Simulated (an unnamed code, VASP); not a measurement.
## Ta: VASP beside the unnamed code

```xyz
6
Lattice="3.3196 0.0000 0.0000 0.0000 3.3196 0.0000 0.0000 0.0000 24.2989" Properties=species:S:1:pos:R:3 pbc="T T T"
Ta    0.8299    0.8299    8.1827
Ta    2.4897    2.4897    9.6412
Ta    0.8299    0.8299   11.2843
Ta    2.4897    2.4897   13.0146
Ta    0.8299    0.8299   14.6577
Ta    2.4897    2.4897   16.1162
```

Alike in both runs: functional PBE; k mesh 12 × 12 × 1; occupations fermi-dirac, width 0.08 eV; no spin polarisation.

The unnamed code relaxed the structure, and its values are those at the end. VASP's run is a single point on that final structure, the one shown.

|  | VASP | unnamed code |
| --- | --- | --- |
| version | VASP 6.6.1 | unnamed code |
| potentials or method | VASP PAW PBE potentials, release 64 (Ta_pv), cutoff 520 eV | all-electron LAPW, scalar-relativistic |

```tsv
	VASP	unnamed code	unnamed code less VASP
rms of the force components (eV/Å)	0.002	0.003	+0.0012
```

The unnamed code ran all-electron here, and VASP with PAW potentials. The unnamed code's warnings: vacuum below fermi.

Spin-orbit coupling is off throughout.

How long it took:

|  | VASP | unnamed code |
| --- | --- | --- |
| wall time | not given | 7.6 min |
| run on | 1 core | 2 threads |
| processor | AMD EPYC 9R45 (Zen 5) | Intel Xeon Platinum 8488C (Sapphire Rapids) |
| launch command | `mpirun -np 1 vasp_std > vasp.out` | `dft run input.yaml --threads 2 --pin off --max-ram 4096MiB --backend cpu --events-out ev --progress --plain --runs-dir out` |

Each run was timed once on a host shared with other jobs, which can slow it. The unnamed code's time covers its whole relaxation, of 2 steps. The unnamed code was a development build. These times show the scale of the cost.
